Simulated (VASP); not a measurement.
Here is a VASP 6.6.1 calculation.

The input INCAR:

```
PREC     = Accurate       # precision mode
ENCUT    = 520            # plane-wave cutoff, eV
EDIFF    = 1E-6           # SCF threshold, eV
ISMEAR   = -1             # smearing method
SIGMA    = 0.05           # smearing width, eV
LREAL    = False          # projectors in reciprocal space
LASPH    = True           # aspherical terms in the spheres
NELM     = 60             # most SCF steps
ALGO     = Normal         # electronic algorithm
ISIF     = 2              # what is computed and relaxed
LWAVE    = False          # write WAVECAR
LCHARG   = False          # write CHGCAR
NBANDS   = 24             # bands
```

The input KPOINTS:

```
Automatic mesh
0
Gamma
  13 13 1
```

Contents of POSCAR:

```
Ag
1.0
    2.8284417087      0.0000000000      0.0000000000
   -1.4142208543      2.4495023729      0.0000000000
    0.0000000000      0.0000000000     20.6188000000
Ag
3
Direct
    0.1666666667      0.3333333333      0.3883709467
    0.5000000000      1.0000000000      0.4999999966
    0.8333333333      0.6666666667      0.6116290563
```

Potentials or basis: VASP PAW LDA potentials, release 64 (Ag).

The run is started by

```bash
$ cat potpaw_LDA.64/Ag/POTCAR > POTCAR
$ mpirun -np 1 vasp_std > vasp.out
```

(1) Predict the largest force.

Results:

(1) 0.009 eV/Å.

Cost: the LDA single point behind this (3 atoms in its input) took 60 s (wall time) on one MPI rank of Intel Xeon Platinum 8488C (Sapphire Rapids). The host was shared, so the time is rough.
